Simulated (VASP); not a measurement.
# CdI2 (P-3m1) in VASP: further runs

Aim: see how the results for CdI2 move with the level of theory and the settings. Levels: HSE06, PBE-based screened hybrid with 20 % exact exchange. Tasks: single point.

Everything below comes from runs of VASP 6.6.1. Logs are shortened: lines on timing, memory, paths and dates and some standing lists are left out, and cuts for length are marked.

### 1 The cell of the first run

Symmetry: P-3m1, No. 164, trigonal system. Conventional cell: a = 4.248 Å, b = 4.248 Å, c = 6.884 Å, α = 90.00°, β = 90.00°, γ = 120.00°. Within 3.9 Å of Cd (site symmetry -3m) lie 6 I at 2.99 Å. I (site symmetry 3m) has 3 Cd at 2.99 Å within 3.9 Å.

### 2 Single point, HSE06

The input, POSCAR:

```
CdI2
1.0
    4.2483568955      0.0000000000      0.0000000000
   -2.1241784478      3.6791849958      0.0000000000
    0.0000000000      0.0000000000      6.8844152040
Cd I
1 2
Direct
    0.0000000000      0.0000000000      0.0000000000
    0.3333333333      0.6666666667      0.2495592320
    0.6666666667      0.3333333333      0.7504407680
```

The input, INCAR.step1:

```
SYSTEM = CdI2
ALGO     = Normal         ! electronic algorithm
EDIFF    = 1E-5           ! SCF threshold, eV
ENCUT    = 400            ! plane-wave cutoff, eV
GGA      = PE             ! functional
GGA_COMPAT= .False.      
ISIF     = 2              ! what is computed and relaxed
ISMEAR   = 0              ! smearing method
LASPH    = .True.         ! aspherical terms in the spheres
LREAL    = .False.        ! projectors in reciprocal space
LWAVE    = .True.         ! write WAVECAR
NBANDS   = 20             ! bands
NELM     = 120            ! most SCF steps
PREC     = Accurate       ! precision mode
SIGMA    = 0.01           ! smearing width, eV
```

The input, INCAR.step2:

```
SYSTEM = CdI2
ALGO     = Normal         ! electronic algorithm
EDIFF    = 1E-6           ! SCF threshold, eV
ENCUT    = 400            ! plane-wave cutoff, eV
GGA      = PE             ! functional
GGA_COMPAT= .False.      
HFSCREEN = 0.2079         ! screening, 1/A
ISIF     = 2              ! what is computed and relaxed
ISMEAR   = 0              ! smearing method
ISTART   = 1            
LASPH    = .True.         ! aspherical terms in the spheres
LCHARG   = .True.         ! write CHGCAR
LELF     = .True.         ! ELF
LHFCALC  = .True.         ! exact exchange
LREAL    = .False.        ! projectors in reciprocal space
LVHAR    = .True.       
LWAVE    = .False.        ! write WAVECAR
NBANDS   = 20             ! bands
NELM     = 120            ! most SCF steps
PREC     = Accurate       ! precision mode
PRECFOCK = Normal       
SIGMA    = 0.01           ! smearing width, eV
```

The input, KPOINTS:

```
k-points
0
Gamma
  6 6 2
  0 0 0
```

Potentials or basis: VASP PAW PBE potentials, release 64 (Cd, I).

Command:

```console
> cat potpaw_PBE.64/Cd/POTCAR potpaw_PBE.64/I/POTCAR > POTCAR
> cp INCAR.step1 INCAR
> mpirun -np 1 vasp_std > vasp.out
> cp INCAR.step2 INCAR
> mpirun -np 1 vasp_std > vasp.out
```

OUTCAR:

```text
SYSTEM = CdI2
   EDIFF = 1E-6
   ENCUT = 400
   GGA = PE
   HFSCREEN = 0.2079
   ISIF = 2
   ISMEAR = 0
   ISTART = 1
   LASPH = .True.
   LHFCALC = .True.
   LREAL = .False.
   NELM = 120
   PREC = Accurate
   PRECFOCK = Normal

 ion  position               nearest neighbor table
   1  0.000  0.000  0.000-   2 2.99   3 2.99   2 2.99   3 2.99   3 2.99   2 2.99
   2  0.333  0.667  0.250-   1 2.99   1 2.99   1 2.99
   3  0.667  0.333  0.750-   1 2.99   1 2.99   1 2.99

  LATTYP: Found a hexagonal cell.
 ALAT       =     4.2483568955
 C/A-ratio  =     1.6204889027

  Lattice vectors:

 A1 = (   4.2483568955,   0.0000000000,   0.0000000000)
 A2 = (  -2.1241784478,   3.6791849958,   0.0000000000)
 A3 = (   0.0000000000,   0.0000000000,   6.8844152040)

Analysis of symmetry for initial positions (statically):
=====================================================================
 Subroutine PRICEL returns:
 Original cell was already a primitive cell.

 Routine SETGRP: Setting up the symmetry group for a
 hexagonal supercell.

 Subroutine GETGRP returns: Found 12 space group operations
 (whereof 12 operations were pure point group operations)
 out of a pool of 24 trial point group operations.

The static configuration has the point symmetry D_3d.

Analysis of symmetry for dynamics (positions and initial velocities):
=====================================================================
 Subroutine PRICEL returns:
 Original cell was already a primitive cell.

 Routine SETGRP: Setting up the symmetry group for a
 hexagonal supercell.

 Subroutine GETGRP returns: Found 12 space group operations
 (whereof 12 operations were pure point group operations)
 out of a pool of 24 trial point group operations.

The dynamic configuration has the point symmetry D_3d.

 Subroutine INISYM returns: Found 12 space group operations
 (whereof 12 operations are pure point group operations),
 and found     1 'primitive' translations

----------------------------------------------------------------------------------------

                                     Primitive cell

  volume of cell :     107.6068

  direct lattice vectors                    reciprocal lattice vectors
     4.248356895  0.000000000  0.000000000     0.235385121  0.135899663  0.000000000
    -2.124178448  3.679184996  0.000000000     0.000000000  0.271799325  0.000000000
     0.000000000  0.000000000  6.884415204     0.000000000  0.000000000  0.145255620

  length of vectors
     4.248356895  4.248356895  6.884415204     0.271799325  0.271799325  0.145255620

  position of ions in fractional coordinates (direct lattice)
     0.000000000  0.000000000  0.000000000
     0.333333333  0.666666667  0.249559232
     0.666666667  0.333333333  0.750440768

  ion indices of the primitive-cell ions
   primitive index   ion index
                 1           1
                 2           2
                 3           3

----------------------------------------------------------------------------------------

 KPOINTS: k-points

Automatic generation of k-mesh.
 Grid dimensions read from file:
 generate k-points for:    6    6    2

 Generating k-lattice:

  Cartesian coordinates                     Fractional coordinates (reciprocal lattice)
     0.039230853  0.022649944  0.000000000     0.166666667  0.000000000  0.000000000
     0.000000000  0.045299888  0.000000000     0.000000000  0.166666667  0.000000000
     0.000000000  0.000000000  0.072627810     0.000000000  0.000000000  0.500000000

  Length of vectors
     0.045299888  0.045299888  0.072627810

  Shift w.r.t. Gamma in fractional coordinates (k-lattice)
     0.000000000  0.000000000  0.000000000

 Subroutine IBZKPT returns following result:
 ===========================================

 Found     14 irreducible k-points:

 Following reciprocal coordinates:
            Coordinates               Weight
  0.000000  0.000000  0.000000      1.000000
  0.166667  0.000000  0.000000      6.000000
  0.333333  0.000000  0.000000      6.000000
  0.500000 -0.000000  0.000000      3.000000
  0.166667  0.166667  0.000000      6.000000
  0.333333  0.166667  0.000000     12.000000
  0.333333  0.333333  0.000000      2.000000
  0.000000  0.000000  0.500000      1.000000
  0.166667  0.000000  0.500000      6.000000
  0.333333  0.000000  0.500000      6.000000
  0.500000 -0.000000  0.500000      3.000000
  0.166667  0.166667  0.500000      6.000000
  0.333333  0.166667  0.500000     12.000000
  0.333333  0.333333  0.500000      2.000000
   k-points           NKPTS =     14   k-points in BZ     NKDIM =     72   number of bands    NBANDS=     20
   number of dos      NEDOS =    301   number of ions     NIONS =      3
   total plane-waves  NPLWV =  37632
   dimension x,y,z NGX =    28 NGY =   28 NGZ =   48
   dimension x,y,z NGXF=    56 NGYF=   56 NGZF=   96
   ions per type =               1   2
   NGX,Y,Z   is equivalent  to a cutoff of  10.96, 10.96, 11.59 a.u.
   NGXF,Y,Z  is equivalent  to a cutoff of  21.91, 21.91, 23.18 a.u.
 SYSTEM =  CdI2
   PREC   = accura    normal or accurate (medium, high low for compatibility)
   ISTART =      1    job   : 0-new  1-cont  2-samecut
   ICHARG =      0    charge: 1-file 2-atom 10-const
   ISPIN  =      1    spin polarized calculation?
   LNONCOLLINEAR =      F non collinear calculations
   LSORBIT =      F    spin-orbit coupling
   LASPH  =      T    aspherical Exc in radial PAW
   ENCUT  =  400.0 eV  29.40 Ry    5.42 a.u.   6.93  6.93 11.23*2*pi/ulx,y,z
   NELM   =    120;   NELMIN=  2; NELMDL=  0     # of ELM steps
   EDIFF  = 0.1E-05   stopping-criterion for ELM
   LREAL  =      F    real-space projection
   EDIFFG = 0.1E-04   stopping-criterion for IOM
   NSW    =      0    number of steps for IOM
   IBRION =     -1    ionic relax: 0-MD 1-quasi-New 2-CG
   NFREE  =      0    steps in history (QN), initial steepest desc. (CG)
   ISIF   =      2    stress and relaxation
   ISYM   =      3    0-nonsym 1-usesym 2-fastsym
   POTIM  = 0.5000    time-step for ionic-motion
   TEBEG  =    0.0;   TEEND  =   0.0 temperature during run
   PSTRESS=    0.0 pullay stress
   NELECT =      26.0000    total number of electrons
   NUPDOWN=      -1.0000    fix difference up-down
   EMIN   =  10.00;   EMAX   =-10.00  energy-range for DOS
   EFERMI =   0.00;   METHOD = LEGACY
   ISMEAR =     0;   SIGMA  =   0.01  broadening in eV -4-tet -1-fermi 0-gaus
   EFERMI_NEDOS =   21; number of points for ismear=-14 and -15
   IALGO  =     38    algorithm
   IMIX   =      1    mixing-type and parameters
     AMIX     =   0.40;   BMIX     =  1.00
     AMIX_MAG =   1.60;   BMIX_MAG =  1.00
  volume/ion in A,a.u.               =      35.87       242.06
  Fermi-wavevector in a.u.,A,eV,Ry     =   1.019654  1.926866 14.145893  1.039694
  Thomas-Fermi vector in A             =   2.153180
   LORBIT       =      0    0 simple, 1 ext, 2 COOP (PROOUT), +10 PAW based schemes
   GGA     = PE    functional components
   LHFCALC =     T    Hartree Fock is set to
   PRECFOCK=normal    Normal, Fast or Accurate (Low or Medium for compatibility)
   ENCUT4O =  -1.0   cutoff for four orbital integrals eV
   NKREDX  =     1    reduce k-point grid by
   NKREDY  =     1    reduce k-point grid by
   NKREDZ  =     1    reduce k-point grid by
   AEXX    =    0.2500 exact exchange contribution
   HFSCREEN=    0.2079 screening length (either q_TF or 0.3 A-1)
   HFSCREENC=   0.2079 screening length for correlation (either q_TF or 0.3 A-1)
   ENCUTFOCK=  -1.0 apply spherical cutoff to Coloumb kernel
   IVDW    =     0    specifies the selected vdW correction
   LEPSILON=     F    determine dielectric tensor
   LRPA    =     F    only Hartree local field effects (RPA)
 non-spin polarized calculation
 Gauss-broadening in eV      SIGMA  =   0.01
  energy-cutoff  :      400.00
  volume of cell :      107.61
 maximum number of plane-waves:      1971
 NGX is ok and might be reduce to    28

 number of electron      26.0000012 magnetization

 Free energy of the ion-electron system (eV)
  ---------------------------------------------------
  ext. energy  EPLUGINS =         0.00000000
  ---------------------------------------------------
  free energy    TOTEN  =        -7.07365876 eV

  energy without entropy =       -7.07365876  energy(sigma->0) =       -7.07365876

 E-fermi :   1.3875     XC(G=0):  -7.1373

 val. band max:        1.2947700244   @ k =   0.0000   0.0000   0.5000
 cond. band min:       4.6417701410   @ k =   0.5000  -0.0000   0.5000
 fundamental gap:      3.3470001167
 Fermi energy:         1.3874960033

 k-point     1 :       0.0000    0.0000    0.0000
  band No.  band energies     occupation
      1     -11.8303      2.00000
      2     -11.0471      2.00000
      3      -7.5433      2.00000
      4      -7.5433      2.00000
      5      -7.3995      2.00000
      6      -7.3285      2.00000
[... 12 lines left out ...]
     19      11.5428      0.00000
     20      11.5840      0.00000

 k-point     2 :       0.1667    0.0000    0.0000
  band No.  band energies     occupation
      1     -11.6824      2.00000
      2     -11.0337      2.00000
      3      -7.5270      2.00000
      4      -7.4652      2.00000
      5      -7.3746      2.00000
      6      -7.3328      2.00000
[... 12 lines left out ...]
     19      10.5347      0.00000
     20      11.5828      0.00000

 k-point     3 :       0.3333    0.0000    0.0000
  band No.  band energies     occupation
      1     -11.3429      2.00000
      2     -11.0191      2.00000
      3      -7.5098      2.00000
      4      -7.4003      2.00000
      5      -7.3262      2.00000
      6      -7.2919      2.00000
[... 12 lines left out ...]
     19      10.9091      0.00000
     20      11.5579      0.00000

 k-point     4 :       0.5000   -0.0000    0.0000
  band No.  band energies     occupation
      1     -11.0888      2.00000
      2     -11.0753      2.00000
      3      -7.5083      2.00000
      4      -7.4094      2.00000
      5      -7.3128      2.00000
      6      -7.2683      2.00000
[... 199 lines left out ...]
 k-point    13 :       0.3333    0.1667    0.5000
  band No.  band energies     occupation
      1     -11.1191      2.00000
      2     -11.0423      2.00000
      3      -7.4551      2.00000
      4      -7.3839      2.00000
      5      -7.3136      2.00000
      6      -7.2830      2.00000
[... 12 lines left out ...]
     19      10.5818      0.00000
     20      11.8847      0.00000

 k-point    14 :       0.3333    0.3333    0.5000
  band No.  band energies     occupation
      1     -11.0308      2.00000
      2     -11.0308      2.00000
      3      -7.3534      2.00000
      4      -7.3534      2.00000
      5      -7.2987      2.00000
      6      -7.2736      2.00000
[... 12 lines left out ...]
     19      11.3904      0.00000
     20      11.3905      0.00000

------------------------ aborting loop because EDIFF is reached ----------------------------------------

  FORCE on cell =-STRESS in cart. coord.  units (eV):
  Direction    XX          YY          ZZ          XY          YZ          ZX
  --------------------------------------------------------------------------------------
  -------------------------------------------------------------------------------------
  Total        0.4421691      0.4421691      0.3737955     -0.0000000      0.0000000      0.0000000
  in kB        6.5835368      6.5835368      5.5655103     -0.0000000      0.0000000      0.0000000
  external PRESSURE =       6.2441946 kB  Pullay stress =       0.0000000 kB

 VOLUME and BASIS-vectors are now :
 -----------------------------------------------------------------------------
  energy-cutoff  :      400.00
  volume of cell :      107.61
      direct lattice vectors                 reciprocal lattice vectors
     4.248356895  0.000000000  0.000000000     0.235385121  0.135899663  0.000000000
    -2.124178448  3.679184996  0.000000000     0.000000000  0.271799325  0.000000000
     0.000000000  0.000000000  6.884415204     0.000000000  0.000000000  0.145255620

 POSITION                                       TOTAL-FORCE (eV/Angst)
 -----------------------------------------------------------------------------------
      0.00000      0.00000      0.00000        -0.000000      0.000000     -0.000000
     -0.00000      2.45279      1.71807        -0.000000     -0.000000     -0.060852
      2.12418      1.22639      5.16635         0.000000      0.000000      0.060852
 -----------------------------------------------------------------------------------
    total drift:                                0.000000     -0.000000      0.000007

  FREE ENERGIE OF THE ION-ELECTRON SYSTEM (eV)
  ---------------------------------------------------
  free  energy   TOTEN  =        -7.0736587600 eV

  energy  without entropy=       -7.0736587600  energy(sigma->0) =       -7.07365876
```

Run time: 75 min. Hardware: 1 thread of AMD EPYC 7R43 (Zen 3), shared host; peak memory 0.28 GiB.

Results:

```
Free energy            : -7.0737 eV
Pressure               : 0.6 GPa
Largest force          : 0.061 eV/Å
Band gap on the k mesh : 3.35 eV (least direct gap 3.61 eV)
```

Forces on the atoms (eV/Å):
```
Cd   0.000  0.000  0.000
I    0.000  0.000 -0.061
I    0.000  0.000  0.061
```

Stress tensor (GPa, compression positive):
```
0.66 0.00 0.00
0.00 0.66 0.00
0.00 0.00 0.56
```

Caveat: the k points lie up to 0.46 Å⁻¹ apart; the PAW data sets were made with another functional, which shifts forces and pressure a little; spin-orbit coupling is left out, which moves the levels of the heavy elements; this functional lacks dispersion, which binds layers or chains, so the pressure and a relaxed spacing across them are unreliable. A k mesh can miss the band edges.

### 3 Single point, PBE-based screened hybrid with 20 % exact exchange

POSCAR is that of step 2.

The input, INCAR.step1:

```
  ALGO = Normal
  EDIFF = 1E-5
  ENCUT = 400
  GGA = PE
  GGA_COMPAT = False
  ISIF = 2
  ISMEAR = 0
  LASPH = True
  LCHARG = False
  LREAL = False
  LWAVE = True
  NBANDS = 20
  NELM = 120
  PREC = Accurate
  SIGMA = 0.01
```

The input, INCAR.step2:

```
  AEXX = 0.2
  ALGO = Normal
  EDIFF = 1E-6
  ENCUT = 400
  GGA = PE
  GGA_COMPAT = False
  HFSCREEN = 0.5
  ISIF = 2
  ISMEAR = 0
  ISTART = 1
  LASPH = True
  LCHARG = False
  LHFCALC = True
  LREAL = False
  LWAVE = False
  NBANDS = 20
  NELM = 120
  PREC = Accurate
  PRECFOCK = Normal
  SIGMA = 0.01
```

The input, KPOINTS:

```
k-points
0
Gamma
  6 6 2
```

Potentials or basis: VASP PAW PBE potentials, release 64 (Cd, I).

Command:

```console
> cat potpaw_PBE.64/Cd/POTCAR potpaw_PBE.64/I/POTCAR > POTCAR
> cp INCAR.step1 INCAR
> mpirun -np 1 vasp_std > vasp.out
> cp INCAR.step2 INCAR
> mpirun -np 1 vasp_std > vasp.out
```

Wall time 62 min (1 thread of Oxide Virtual Turin-like, shared host); peak memory 0.28 GiB.

It converged, with:

| Item | Value |
| --- | --- |
| Free energy | -6.1895 eV |
| Pressure | 1.1 GPa |
| Largest force | 0.022 eV/Å |
| Band gap on the k mesh | 2.76 eV (least direct gap 3.00 eV) |

Forces in eV/Å, atoms in the order of the input:
```
Cd   0.000  0.000  0.000
I    0.000  0.000  0.022
I    0.000  0.000 -0.022
```

Stress tensor (GPa, compression positive):
```
1.12 0.00 0.00
0.00 1.12 0.00
0.00 0.00 1.00
```

Levels at points of the mesh, in eV from the valence-band top:
```csv
k point,band 10,band 11,band 12,band 13,band 14,band 15,band 16,band 17
"(0.00, 0.00, 0.00)",-0.28,-0.15,-0.15,-0.12,2.88,4.85,6.78,6.78
"(0.50, 0.00, 0.00)",-2.00,-1.52,-0.70,-0.12,3.04,5.39,6.28,6.94
"(0.00, 0.00, 0.50)",-0.40,-0.40,0.00,0.00,4.02,4.90,6.57,6.57
"(0.50, 0.00, 0.50)",-1.31,-1.22,-0.50,-0.44,2.76,5.30,6.22,6.96
```

Caveat: the k points lie up to 0.46 Å⁻¹ apart; the PAW data sets were made with another functional, which shifts forces and pressure a little; spin-orbit coupling is left out, which moves the levels of the heavy elements.
